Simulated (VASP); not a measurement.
# Be (P-1) in VASP: electric field gradients with PBE

Aim: the electric field gradients of Be with PBE.

All numbers are computed with VASP 6.6.1; they aren't measurements. Logs are shortened: lines on timing, memory, paths and dates and some standing lists are left out, and cuts for length are marked.

## (1) The cell of the first run

The typed cell holds 2 atoms: a = 2.300 Å, b = 2.340 Å, c = 3.602 Å, α = 90.82°, β = 92.27°, γ = 121.69°.

## (2) Electric field gradients, PBE

The input, INCAR:

```
SYSTEM = Be
PREC = Accurate ; ENCUT = 520
EDIFF = 1E-8 ; ISMEAR = -4
SIGMA = 0.1 ; LREAL = .FALSE.
LASPH = .TRUE. ; NELM = 80
ALGO = Normal ; ISIF = 2
LWAVE = .FALSE. ; LCHARG = .FALSE.
GGA = PE ; LEFG = .TRUE.
NBANDS = 9
```

The input, KPOINTS:

```
regular mesh
0
G
  20 20 11
  0 0 0
```

The input, POSCAR:

```
Be
1.0
    2.2995019849     -0.0459900397     -0.0459900397
   -1.1895795352      2.0144221548     -0.0168335228
   -0.0720180000     -0.0720180000      3.6009000000
Be
2
Direct
    0.3333333333      0.6666666667      0.2500000000
    0.6666666667      0.3333333333      0.7500000000
```

Potentials or basis: VASP PAW PBE potentials, release 64 (Be).

On the command line:

```sh
> cat potpaw_PBE.64/Be/POTCAR > POTCAR
> mpirun -np 1 vasp_std > vasp.out
```

OUTCAR:

```text
SYSTEM = Be
   PREC = Accurate
   ENCUT = 520
   EDIFF = 1E-8
   ISMEAR = -4
   LREAL = .FALSE.
   LASPH = .TRUE.
   NELM = 80
   ISIF = 2
   GGA = PE

 ion  position               nearest neighbor table
   1  0.333  0.667  0.250-   2 2.17   2 2.20   2 2.24   2 2.27   2 2.28   2 2.28
   2  0.667  0.333  0.750-   1 2.17   1 2.20   1 2.24   1 2.27   1 2.28   1 2.28

  LATTYP: Found a triclinic cell.
 ALAT       =     2.3395041047
 B/A-ratio  =     2.3407439376
 C/A-ratio  =     0.9832945355
 COS(alpha) =     0.0027609287
 COS(beta)  =     0.5253420106
 COS(gamma) =     0.6431127646

  Lattice vectors:

 A1 = (  -1.1895795352,   2.0144221548,  -0.0168335228)
 A2 = (  -0.0076390855,   4.0548722699,  -3.6805570853)
 A3 = (  -2.2995019849,   0.0459900397,   0.0459900397)

Analysis of symmetry for initial positions (statically):
=====================================================================
 Subroutine PRICEL returns:
 Original cell was already a primitive cell.

 Routine SETGRP: Setting up the symmetry group for a
 triclinic supercell.

 Subroutine GETGRP returns: Found  2 space group operations
 (whereof  2 operations were pure point group operations)
 out of a pool of  2 trial point group operations.

The static configuration has the point symmetry S_2 .

Analysis of symmetry for dynamics (positions and initial velocities):
=====================================================================
 Subroutine PRICEL returns:
 Original cell was already a primitive cell.

 Routine SETGRP: Setting up the symmetry group for a
 triclinic supercell.

 Subroutine GETGRP returns: Found  2 space group operations
 (whereof  2 operations were pure point group operations)
 out of a pool of  2 trial point group operations.

The dynamic configuration has the point symmetry S_2 .

 Subroutine INISYM returns: Found  2 space group operations
 (whereof  2 operations are pure point group operations),
 and found     1 'primitive' translations

----------------------------------------------------------------------------------------

                                     Primitive cell

  volume of cell :      16.4695

  direct lattice vectors                    reciprocal lattice vectors
     2.299501985 -0.045990040 -0.045990040     0.440360254  0.260163636  0.014010478
    -1.189579535  2.014422155 -0.016833523     0.010256382  0.502562698  0.010256382
    -0.072018000 -0.072018000  3.600900000     0.005672148  0.005672148  0.277935237

  length of vectors
     2.300421602  2.339504105  3.602340072     0.511662549  0.502771968  0.278050971

  position of ions in fractional coordinates (direct lattice)
     0.333333333  0.666666667  0.250000000
     0.666666667  0.333333333  0.750000000

  ion indices of the primitive-cell ions
   primitive index   ion index
                 1           1
                 2           2

----------------------------------------------------------------------------------------

 KPOINTS: regular mesh

Automatic generation of k-mesh.
 Grid dimensions read from file:
 generate k-points for:   20   20   11

 Generating k-lattice:

  Cartesian coordinates                     Fractional coordinates (reciprocal lattice)
     0.022018013  0.013008182  0.000700524     0.050000000  0.000000000 -0.000000000
     0.000512819  0.025128135  0.000512819    -0.000000000  0.050000000  0.000000000
     0.000515650  0.000515650  0.025266840     0.000000000 -0.000000000  0.090909091

  Length of vectors
     0.025583127  0.025138598  0.025277361

  Shift w.r.t. Gamma in fractional coordinates (k-lattice)
     0.000000000  0.000000000  0.000000000

 TETIRR: Found  13200 inequivalent tetrahedra from    26400

 Subroutine IBZKPT returns following result:
 ===========================================

 Found   2202 irreducible k-points:

 Following reciprocal coordinates:
            Coordinates               Weight
  0.000000  0.000000  0.000000      1.000000
  0.050000 -0.000000  0.000000      2.000000
  0.100000 -0.000000  0.000000      2.000000
  0.150000 -0.000000  0.000000      2.000000
  0.200000 -0.000000  0.000000      2.000000
  0.250000 -0.000000  0.000000      2.000000
[... 16 lines left out ...]
 -0.450000  0.050000 -0.000000      2.000000
 -0.400000  0.050000  0.000000      2.000000
 [... further k-points ...]
   k-points           NKPTS =   2202   k-points in BZ     NKDIM =   2202   number of bands    NBANDS=      9
   number of dos      NEDOS =    301   number of ions     NIONS =      2
   total plane-waves  NPLWV =   9072
   dimension x,y,z NGX =    18 NGY =   18 NGZ =   28
   dimension x,y,z NGXF=    36 NGYF=   36 NGZF=   56
   ions per type =               2
   NGX,Y,Z   is equivalent  to a cutoff of  13.01, 12.79, 12.92 a.u.
   NGXF,Y,Z  is equivalent  to a cutoff of  26.02, 25.58, 25.84 a.u.
 SYSTEM =  Be
   PREC   = accura    normal or accurate (medium, high low for compatibility)
   ISTART =      0    job   : 0-new  1-cont  2-samecut
   ICHARG =      2    charge: 1-file 2-atom 10-const
   ISPIN  =      1    spin polarized calculation?
   LNONCOLLINEAR =      F non collinear calculations
   LSORBIT =      F    spin-orbit coupling
   LASPH  =      T    aspherical Exc in radial PAW
   ENCUT  =  520.0 eV  38.22 Ry    6.18 a.u.   4.28  4.35  6.70*2*pi/ulx,y,z
   NELM   =     80;   NELMIN=  2; NELMDL= -5     # of ELM steps
   EDIFF  = 0.1E-07   stopping-criterion for ELM
   LREAL  =      F    real-space projection
   EDIFFG = 0.1E-06   stopping-criterion for IOM
   NSW    =      0    number of steps for IOM
   IBRION =     -1    ionic relax: 0-MD 1-quasi-New 2-CG
   NFREE  =      0    steps in history (QN), initial steepest desc. (CG)
   ISIF   =      2    stress and relaxation
   ISYM   =      2    0-nonsym 1-usesym 2-fastsym
   POTIM  = 0.5000    time-step for ionic-motion
   TEBEG  =    0.0;   TEEND  =   0.0 temperature during run
   PSTRESS=    0.0 pullay stress
   NELECT =       4.0000    total number of electrons
   NUPDOWN=      -1.0000    fix difference up-down
   EMIN   =  10.00;   EMAX   =-10.00  energy-range for DOS
   EFERMI =   0.00;   METHOD = LEGACY
   ISMEAR =    -4;   SIGMA  =   0.10  broadening in eV -4-tet -1-fermi 0-gaus
   EFERMI_NEDOS =   21; number of points for ismear=-14 and -15
   IALGO  =     38    algorithm
   IMIX   =      4    mixing-type and parameters
     AMIX     =   0.40;   BMIX     =  1.00
     AMIX_MAG =   1.60;   BMIX_MAG =  1.00
  volume/ion in A,a.u.               =       8.23        55.57
  Fermi-wavevector in a.u.,A,eV,Ry     =   1.021413  1.930190 14.194737  1.043284
  Thomas-Fermi vector in A             =   2.155036
   LORBIT       =      0    0 simple, 1 ext, 2 COOP (PROOUT), +10 PAW based schemes
   GGA     = PE    functional components
   LHFCALC =     F    Hartree Fock is set to
   AEXX    =    0.0000 exact exchange contribution
   IVDW    =     0    specifies the selected vdW correction
   LEPSILON=     F    determine dielectric tensor
   LRPA    =     F    only Hartree local field effects (RPA)
 non-spin polarized calculation
 Fermi weights with tetrahedron method witout Bloechl corrections
  energy-cutoff  :      520.00
  volume of cell :       16.47
 maximum number of plane-waves:       457
 NGX is ok and might be reduce to    18

 number of electron       4.0000000 magnetization

 Free energy of the ion-electron system (eV)
  ---------------------------------------------------
  ext. energy  EPLUGINS =         0.00000000
  ---------------------------------------------------
  free energy    TOTEN  =        -7.47592128 eV

  energy without entropy =       -7.47592128  energy(sigma->0) =       -7.47592128

 E-fermi :   6.6842     XC(G=0): -10.4719

 val. band max:        7.0271146782   @ k =   0.2500   0.5000   0.0909
 cond. band min:       6.3684722536   @ k =   0.3000   0.3000   0.0909
 fundamental gap:     -0.6586424246
 Fermi energy:         6.6841644753

 k-point     1 :       0.0000    0.0000    0.0000
  band No.  band energies     occupation
      1      -4.4310      2.00000
      2       2.4535      2.00000
      3       7.7898      0.00000
      4      21.5792      0.00000
      5      22.5431      0.00000
      6      24.3344      0.00000
      7      25.2683      0.00000
      8      27.0557      0.00000
      9      33.2251      0.00000

 k-point     2 :       0.0500   -0.0000    0.0000
  band No.  band energies     occupation
      1      -4.3579      2.00000
      2       2.5466      2.00000
      3       7.8159      0.00000
      4      21.1244      0.00000
      5      22.0538      0.00000
      6      24.6218      0.00000
      7      25.1138      0.00000
      8      26.9309      0.00000
      9      31.9238      0.00000

 k-point     3 :       0.1000   -0.0000    0.0000
  band No.  band energies     occupation
      1      -4.1384      2.00000
      2       2.8254      2.00000
      3       7.8914      0.00000
      4      20.1455      0.00000
      5      20.7501      0.00000
      6      24.7439      0.00000
      7      24.9996      0.00000
      8      26.5271      0.00000
      9      30.0621      0.00000

 k-point     4 :       0.1500   -0.0000    0.0000
  band No.  band energies     occupation
      1      -3.7723      2.00000
      2       3.2886      2.00000
      3       8.0044      0.00000
      4      18.9199      0.00000
      5      19.0611      0.00000
      6      24.3435      0.00000
      7      24.9226      0.00000
      8      25.8219      0.00000
      9      28.1243      0.00000
[... 205 lines left out ...]
 k-point    22 :       0.5000    0.0500   -0.0000
  band No.  band energies     occupation
      1       1.8538      2.00000
      2       4.1884      2.00000
      3      10.1410      0.00000
      4      13.2769      0.00000
      5      13.6964      0.00000
      6      14.2052      0.00000
      7      17.8215      0.00000
      8      22.3018      0.00000
      9      25.2426      0.00000

 k-point    23 :      -0.4500    0.0500   -0.0000
  band No.  band energies     occupation
      1       0.8029      2.00000
      2       5.3788      2.00000
      3       8.9553      0.00000
      4      13.0965      0.00000
      5      14.2932      0.00000
      6      15.1536      0.00000
      7      18.6367      0.00000
      8      22.4387      0.00000
      9      25.2742      0.00000

 k-point    24 :      -0.4000    0.0500    0.0000
  band No.  band energies     occupation
      1      -0.3026      2.00000
      2       6.6103      1.95752
      3       7.6864      0.00000
      4      12.8139      0.00000
      5      14.9155      0.00000
      6      16.8483      0.00000
      7      19.9722      0.00000
      8      22.7085      0.00000
      9      25.3237      0.00000

 [... further k-points ...]

------------------------ aborting loop because EDIFF is reached ----------------------------------------

  FORCE on cell =-STRESS in cart. coord.  units (eV):
  Direction    XX          YY          ZZ          XY          YZ          ZX
  --------------------------------------------------------------------------------------
  -------------------------------------------------------------------------------------
  Total       -0.5341294     -0.4958226     -0.2419341      0.5571759      0.6253245      0.6266861
  in kB      -51.9608446    -48.2343089    -23.5356882     54.2028404     60.8324339     60.9648858
  external PRESSURE =     -41.2436139 kB  Pullay stress =       0.0000000 kB

 VOLUME and BASIS-vectors are now :
 -----------------------------------------------------------------------------
  energy-cutoff  :      520.00
  volume of cell :       16.47
      direct lattice vectors                 reciprocal lattice vectors
     2.299501985 -0.045990040 -0.045990040     0.440360254  0.260163636  0.014010478
    -1.189579535  2.014422155 -0.016833523     0.010256382  0.502562698  0.010256382
    -0.072018000 -0.072018000  3.600900000     0.005672148  0.005672148  0.277935237

 POSITION                                       TOTAL-FORCE (eV/Angst)
 -----------------------------------------------------------------------------------
     -0.04456      1.30961      0.87367         0.114664      0.006466      0.018754
      1.08246      0.58680      2.66440        -0.114664     -0.006466     -0.018754
 -----------------------------------------------------------------------------------
    total drift:                               -0.000000     -0.000000     -0.000000

  FREE ENERGIE OF THE ION-ELECTRON SYSTEM (eV)
  ---------------------------------------------------
  free  energy   TOTEN  =        -7.4759212787 eV

  energy  without entropy=       -7.4759212787  energy(sigma->0) =       -7.47592128

 Electric field gradients (V/A^2)
---------------------------------------------------------------------
 ion       V_xx      V_yy      V_zz      V_xy      V_xz      V_yz
---------------------------------------------------------------------
   1       0.420     0.375    -0.795    -0.523    -0.318    -0.322
   2       0.420     0.375    -0.795    -0.523    -0.318    -0.322
---------------------------------------------------------------------

 Electric field gradients after diagonalization (V/A^2)
 (convention: |V_zz| > |V_xx| > |V_yy|)
----------------------------------------------------------------------
 ion       V_xx      V_yy      V_zz     asymmetry (V_yy - V_xx)/ V_zz
----------------------------------------------------------------------
   1       0.921     0.103    -1.024       0.799
   2       0.921     0.103    -1.024       0.799
----------------------------------------------------------------------

           NMR quadrupolar parameters

 Cq : quadrupolar parameter    Cq=e*Q*V_zz/h
 eta: asymmetry parameters     (V_yy - V_xx)/ V_zz
 Q  : nuclear electric quadrupole moment in mb (millibarn)
----------------------------------------------------------------------
 ion       Cq(MHz)       eta       Q (mb)
----------------------------------------------------------------------
   1      -0.002       0.799       1.000
   2      -0.002       0.799       1.000
----------------------------------------------------------------------
```

It took 1.7 min on 1 thread of Intel Xeon 6975P-C (Granite Rapids), shared host; peak memory 0.39 GiB.

What came out:

- Free energy: -7.4759 eV
- Pressure: -4.1 GPa
- Largest force: 0.116 eV/Å
- Band gap on the k mesh: zero (bands 2 and 3 overlap by 1.66 eV)
- Largest electric field gradient by atom: Be -1.0 V/Å²

Forces in eV/Å, atoms in the order of the input:
```
Be   0.115  0.006  0.019
Be  -0.115 -0.006 -0.019
```

Stress tensor (GPa, compression positive):
```
-5.20  5.42  6.10
 5.42 -4.82  6.08
 6.10  6.08 -2.35
```

Levels at points of the mesh, in eV from the Fermi level:
| k point | band 1 | band 2 | band 3 | band 4 | band 5 |
| --- | --- | --- | --- | --- | --- |
| (0.00, 0.00, 0.00) | -11.12 | -4.23 | 1.11 | 14.90 | 15.86 |
| (0.50, 0.00, 0.00) | -4.65 | -2.81 | 3.64 | 6.38 | 7.14 |
| (0.00, 0.50, 0.00) | -4.86 | -3.10 | 3.41 | 6.26 | 6.74 |
| (0.50, 0.50, 0.00) | -5.06 | -3.38 | 3.17 | 6.15 | 6.36 |

Electric field gradients, principal values (V/Å²):
```tsv
atom	least	middle	greatest (by size)
1 Be	0.103	0.921	-1.024
2 Be	0.103	0.921	-1.024
```

Caveat: the cell stands under tension; without QUAD_EFG the Cq values of the log hold for a quadrupole moment of 1 mb, not for the nuclei; tetrahedron occupations give inexact forces and stress in metals.
